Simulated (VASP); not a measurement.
Write the native input for VASP 6.6.1 that does the following.

- Task: single point
- Functional: PBE
- Dispersion: D3(BJ)
- Potentials or basis: VASP PAW PBE potentials, release 64 (Sn_d, S, F)
- Cutoff: 520 eV
- k mesh: 2 × 2 × 3
- Occupations: gaussian, width 0.05 eV
- Spin: collinear spin, zero start
- Starting moments: [0.0, 0.0, 0.0, 0.0, 0.0, 0.0, 0.0, 0.0, 0.0, 0.0, 0.0, 0.0, 0.0] μB
- Dipole correction: no
- Further INCAR settings: ALGO = Normal; EDIFF = 1e-07; NBANDS = 72

The structure of Sn4S8F (a cell with a defect) lies in POSCAR:

```
Sn4S8F
1.0
   -3.6050000000     -6.2440430000      0.0000000000
    5.4075000000     -3.1220220000      0.0000000000
    0.0000000000      0.0000000000      5.4600000000
Sn S F
4 8 1
Direct
    0.7661250328      0.4856504380      0.0387391941
    0.4997565780     -0.0101974177     -0.0049146520
    0.2516020676      0.4830843188     -0.0294571429
   -0.0103722105     -0.0156143909     -0.0874503663
    0.5381575792      0.6398023251      0.7488313187
    0.4905939741      0.3231162786      0.2676130037
    0.2617014657      0.1588079120      0.6953847985
    0.2127748845      0.8330900525      0.2062172161
   -0.0002854214      0.6293934454      0.6917891941
    0.0141459509      0.2987852341      0.2485236264
    0.7345020141      0.1685218235      0.7076501832
    0.7633685712      0.8439997594      0.2568104396
    0.4042215180      0.7746099995      0.4853827839
```

The input as run:

INCAR

```
PREC = Accurate ; ENCUT = 520
EDIFF = 1E-7 ; ISMEAR = 0
SIGMA = 0.05 ; LREAL = False
LASPH = True ; NELM = 150
ALGO = Normal ; ISIF = 2
LWAVE = False ; LCHARG = True
ISPIN = 2 ; MAGMOM = 0 0 0 0 0 0 0 0 0 0 0 0 0
LORBIT = 11 ; GGA = PE
IVDW = 12 ; LELF = True
LVHAR = True ; NBANDS = 72
```

KPOINTS

```
regular mesh
0
Gamma
  2 2 3
```

Potentials or basis: VASP PAW PBE potentials, release 64 (Sn_d, S, F).

Run with:

```sh
$ cat potpaw_PBE.64/Sn_d/POTCAR potpaw_PBE.64/S/POTCAR potpaw_PBE.64/F/POTCAR > POTCAR
$ mpirun -np 1 vasp_std > vasp.out
```

It gave:

```
Pressure                                              : 7.5 GPa
Largest force                                         : 0.136 eV/Å
Net moment                                            : 0.00 μB per cell
Valence electrons inside the program's atomic spheres : Sn 12.31, 12.23, 12.26 (each value once); S 3.65, 3.71, 3.69, 3.70, 3.72 (each value once); F 6.03
Dispersion energy per atom                            : -0.350 eV
```

Caveat: the k points lie up to 0.50 Å⁻¹ apart; no moment was typed at the start, so none could form.

Run time: 8 min on 1 thread of Intel(R) Xeon(R) Platinum 8259CL CPU @ 2.50GHz (Skylake/Cascade Lake), with other jobs on the host, peak memory 0.5 GiB.
